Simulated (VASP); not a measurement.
**BeTe: single point with LDA**

BeTe:

```
Be Te
1.0
     3.22320    0.00000    0.00000
     0.00000    3.22320    0.00000
     0.00000    0.00000    3.22320
Be Te
1 1
Cartesian
  0.0000 0.0000 0.0000
  1.6116 1.6116 1.6116
```

- Program: VASP 6.6.1
- Task: single point
- Functional: LDA
- Potentials or basis: VASP PAW LDA potentials, release 64 (Be, Te)
- Cutoff: 600 eV
- k mesh: 14 × 14 × 14
- Occupations: fermi-dirac, width 0.15 eV
- Spin: no spin polarisation

| Quantity | Value |
| --- | --- |
| Pressure | 6.0 GPa |
| Band gap on the k mesh | zero (bands 4 and 5 overlap by 3.26 eV) |

Levels at points of the mesh, in eV from the Fermi level:
| k point | band 1 | band 2 | band 3 | band 4 | band 5 | band 6 | band 7 | band 8 |
| --- | --- | --- | --- | --- | --- | --- | --- | --- |
| (0.00, 0.00, 0.00) | -15.04 | -1.37 | -1.37 | -1.37 | 1.51 | 3.94 | 3.94 | 9.10 |
| (0.50, 0.00, 0.00) | -13.14 | -8.50 | 1.11 | 1.11 | 3.42 | 3.76 | 3.76 | 5.47 |
| (0.50, 0.50, 0.00) | -11.08 | -6.68 | -6.68 | -2.60 | 2.69 | 5.22 | 6.50 | 6.50 |
| (0.50, 0.50, 0.50) | -9.16 | -4.27 | -4.27 | -4.27 | -1.08 | -1.08 | -1.08 | 1.05 |

It took 36 s on 1 thread of Intel(R) Xeon(R) Platinum 8259CL CPU @ 2.50GHz (Skylake/Cascade Lake), on a shared host, peak memory 0.18 GiB.

Caveat: the cell stands under pressure; spin-orbit coupling is left out, which moves the levels of the heavy elements.
